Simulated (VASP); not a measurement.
Input of a VASP 6.6.1 run:

File INCAR:

```
PREC     = Accurate       # precision mode
ENCUT    = 520            # plane-wave cutoff, eV
EDIFF    = 1E-7           # SCF threshold, eV
ISMEAR   = 0              # smearing method
SIGMA    = 0.1            # smearing width, eV
LREAL    = Auto         
LASPH    = T              # aspherical terms in the spheres
NELM     = 60             # most SCF steps
ALGO     = Normal         # electronic algorithm
ISIF     = 2              # what is computed and relaxed
LWAVE    = F              # write WAVECAR
LCHARG   = F              # write CHGCAR
GGA      = PE             # functional
NBANDS   = 62             # bands
```

File KPOINTS:

```
regular mesh
0
Gamma
  2 2 1
```

Contents of POSCAR:

```
Al
1.0
    8.5913470000      0.0000000000      0.0000000000
    0.0000000000      8.5913470000      0.0000000000
    0.0000000000      0.0000000000     17.0500000000
Al
28
Direct
    0.0000000000      0.0000000000      0.0586510264
    0.3333332945      0.0000000000      0.0586510264
    0.6666667055      0.0000000000      0.0586510264
    0.0000000000      0.3333332945      0.0586510264
    0.3333332945      0.3333332945      0.0586510264
    0.6666667055      0.3333332945      0.0586510264
    0.0000000000      0.6666667055      0.0586510264
    0.3333332945      0.6666667055      0.0586510264
    0.6666667055      0.6666667055      0.0586510264
    0.1615038946      0.1667290356      0.1883114956
    0.4946692294      0.1667317127      0.1820067449
    0.8268191239      0.1666600127      0.1804780645
    0.1664388599      0.5014418577      0.1801210557
    0.4971143640      0.4991680583      0.1799282111
    0.8296465036      0.5014775913      0.1774155425
    0.1664007984      0.8320606769      0.1801551320
    0.4971304267      0.8341511523      0.1799207038
    0.8297385730      0.8319923523      0.1774663343
   -0.0219906145     -0.0198964144      0.3009278006
    0.3323037703     -0.0082122163      0.3087929032
    0.6575071406     -0.0004041275      0.3025770674
   -0.0219870062      0.3533975522      0.3007385337
    0.3322283456      0.3416302473      0.3088244575
    0.6575095849      0.3338354277      0.3025907918
    0.0007882350      0.6667641291      0.3005448094
    0.3344473224      0.6666930110      0.3026592375
    0.6670695527      0.6666252684      0.2985329032
    1.1222569639      0.1669696265      0.4012031085
```

Potentials or basis: VASP PAW PBE potentials, release 64 (Al).

The run is started by

```console
$ cat potpaw_PBE.64/Al/POTCAR > POTCAR
$ mpirun -np 1 vasp_std > vasp.out
```

Task: Estimate the band gap on the k mesh.

Result: Zero (bands 42 and 43 overlap by 0.15 eV).

Task: Predict the largest force.

Result: 0.581 eV/Å.

Forces in eV/Å, atoms in the order of the input:
```
Al   0.062  0.082 -0.023
Al  -0.056  0.057 -0.044
Al  -0.055  0.003  0.052
Al   0.063 -0.083 -0.022
Al  -0.061 -0.062 -0.047
Al  -0.051 -0.008  0.050
Al  -0.008  0.000  0.076
Al  -0.047  0.004  0.056
Al  -0.036  0.004  0.100
Al  -0.033  0.001  0.089
Al  -0.010  0.001 -0.019
Al  -0.013  0.003 -0.001
Al  -0.012 -0.005  0.006
Al  -0.017  0.001 -0.014
Al  -0.006  0.000 -0.016
Al  -0.011 -0.001  0.006
Al  -0.009 -0.004 -0.015
Al  -0.007 -0.003 -0.013
Al  -0.095 -0.008  0.037
Al   0.041 -0.061  0.009
Al  -0.049 -0.001 -0.005
Al  -0.093  0.016  0.040
Al   0.044  0.063  0.007
Al  -0.052 -0.003 -0.001
Al   0.002 -0.001  0.006
Al  -0.006  0.004  0.008
Al   0.007  0.004 -0.039
Al   0.508 -0.001 -0.283
```

Caveat: the k points lie up to 0.37 Å⁻¹ apart; there is no dipole correction, which matters where the two faces differ.

The PBE single point behind this (28 atoms in its input) needed 10 min (wall time) on one MPI rank of Intel Xeon Platinum 8488C (Sapphire Rapids). The host was shared with other jobs, which can slow a run.
